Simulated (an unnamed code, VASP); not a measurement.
**SiNi: VASP beside the unnamed code**

```xyz
4
Lattice="3.2583 0.0000 0.0000 0.0000 4.7094 0.0000 0.0000 0.0000 3.0553" Properties=species:S:1:pos:R:3 pbc="T T T"
Si    1.6292    0.7385    1.5276
Si    0.0000    3.9709    0.0000
Ni    1.6292    3.0973    1.5276
Ni    0.0000    1.6121    0.0000
```

Alike in both runs: task single point; functional PBE; k mesh 11 × 8 × 11; occupations gaussian, width 0.1 eV; no spin polarisation.

|  | VASP | unnamed code |
| --- | --- | --- |
| version | VASP 6.6.1 | unnamed code |
| potentials or method | VASP PAW PBE potentials, release 64 (Si, Ni_sv_GW) | scalar-relativistic, plane waves, PAW |
| plane-wave cutoff (eV) | 690 | 420 |
| valence electrons in the cell | 44 | 44 |

VASP gave:

| Quantity | Value |
| --- | --- |
| gap on the k mesh at the Fermi level (eV) | none |
| pressure (GPa) | -0.6 |
| traceless stress, the component that is largest in VASP (GPa) | 0.37 |
| rms of the force components (eV/Å) | 0.003 |

Task: What did the unnamed code give for the same quantities?

Result: gap on the k mesh at the Fermi level (eV): none; pressure (GPa): -0.1; traceless stress, the component that is largest in VASP (GPa): 0.36; rms of the force components (eV/Å): 0.006.

Atom by atom the forces differ by 0.003 eV/Å (rms over components). A gap of «none» marks a metal or a gap that the smearing closes.

Cost of the runs:

|  | VASP | unnamed code |
| --- | --- | --- |
| wall time | not given | 6 s |
| run on | 1 core | 2 threads |
| processor | Intel Xeon Platinum 8259CL (Skylake/Cascade Lake) | Arm Neoverse V2 |
| launch command | `mpirun -np 1 vasp_std > vasp.out` | `dft run input.yaml --threads 2 --pin off --max-ram 5120MiB --backend cpu --events-out ev --progress --plain --runs-dir out` |

Each run was timed once on a host shared with other jobs, which can slow it. A time includes anything else that the run computed. The unnamed code was a development build.
